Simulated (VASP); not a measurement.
NaPd:

```
Na Pd
1.0
     1.87106   -4.93681    0.00000
     1.87106    4.93681    0.00000
     0.00000    0.00000    3.71683
Na Pd
2 2
Direct
  0.85400 0.14600 0.75000
  0.14600 0.85400 0.25000
  0.55000 0.45000 0.75000
  0.45000 0.55000 0.25000
```

| Property | Result |
| --- | --- |
| Program | VASP 6.6.1 |
| Task | relaxation of cell and atoms |
| Functional | PBE |
| Potentials or basis | VASP PAW PBE potentials, release 64 (Na_sv, Pd_sv_GW) |
| Cutoff | 1130 eV |
| k mesh | 6 × 6 × 6 |
| Occupations | gaussian, width 0.1 eV |
| Spin | no spin polarisation |

At the start: pressure 41.8 GPa; volume 17.17 Å³/atom.

Where does the relaxation end?

Over 32 steps the energy falls by 995.6 meV/atom and the volume is 19.31 Å³/atom (+12.5 %); space group Cmcm (No. 63, to 0.1 Å) before and after.

Step by step:
```
step  energy change (eV)  largest force (eV/Å)  pressure (GPa)  volume (Å³)
   1              0.0000                7.9270           41.77        68.67
   2             -2.2070                0.7690           -6.87       121.12
   3             -3.5359                0.1975           -1.31        90.69
   4             -3.5408                0.1456           -1.00        90.12
   5             -3.5450                0.1083           -0.31        88.93
   6             -3.5444                0.1177           -0.57        89.37
   7             -3.5525                0.0874           -0.44        88.78
   8             -3.5761                0.0171           -0.05        86.98
   9             -3.6127                0.2723            1.02        83.32
  10             -3.4841                1.0858            5.20        75.71
  11             -3.6161                0.3180            1.24        82.67
  12             -3.6200                0.3322            1.24        82.56
  13             -3.6310                0.3736            1.22        82.23
  14             -3.6505                0.4609            1.24        81.53
  15             -3.6694                0.6525            1.46        79.99
  16             -3.7006                0.6349            0.96        80.20
  17             -3.7685                0.5741           -0.28        80.66
  18             -3.7389                0.4319           -1.58        80.91
  19             -3.7893                0.5250           -0.92        80.84
  20             -3.8246                0.4730           -0.71        80.15
  21             -3.8833                0.3434            0.14        78.01
  22             -3.8873                0.3098            0.49        77.29
  23             -3.9063                0.2535            0.16        77.64
  24             -3.9435                0.2605           -0.78        78.71
  25             -3.9304                0.2551           -2.16        80.88
  26             -3.9521                0.2590           -1.39        79.55
  27             -3.9676                0.1737           -0.66        78.31
  28             -3.9734                0.0691            0.27        76.92
  29             -3.9780                0.0533            0.20        76.98
  30             -3.9818                0.0176            0.06        77.11
  31             -3.9819                0.0210            0.07        77.10
  32             -3.9825                0.0169            0.02        77.23
```

Final structure:
```cif
data_structure
_symmetry_space_group_name_H-M 'P 1'
_symmetry_Int_Tables_number 1
_cell_length_a 5.7287
_cell_length_b 5.7287
_cell_length_c 4.7897
_cell_angle_alpha 90.000
_cell_angle_beta 90.000
_cell_angle_gamma 150.572
_cell_volume 77.23
loop_
_atom_site_label
_atom_site_type_symbol
_atom_site_fract_x
_atom_site_fract_y
_atom_site_fract_z
_atom_site_occupancy
Na1 Na 0.83157 0.16843 0.75000 1
Na2 Na 0.16843 0.83157 0.25000 1
Pd1 Pd 0.55894 0.44106 0.75000 1
Pd2 Pd 0.44106 0.55894 0.25000 1
```

Caveat: a cell axis changed by over 15 % at a fixed basis, so the end point is rough.

Cost: the PBE cell relaxation behind this (4 atoms in its input) needed 1.7 h of wall time on one MPI rank of Intel Xeon 6975P-C (Granite Rapids). Command: `mpirun -np 1 vasp_std > vasp.out`. The host was shared, so the time is rough.
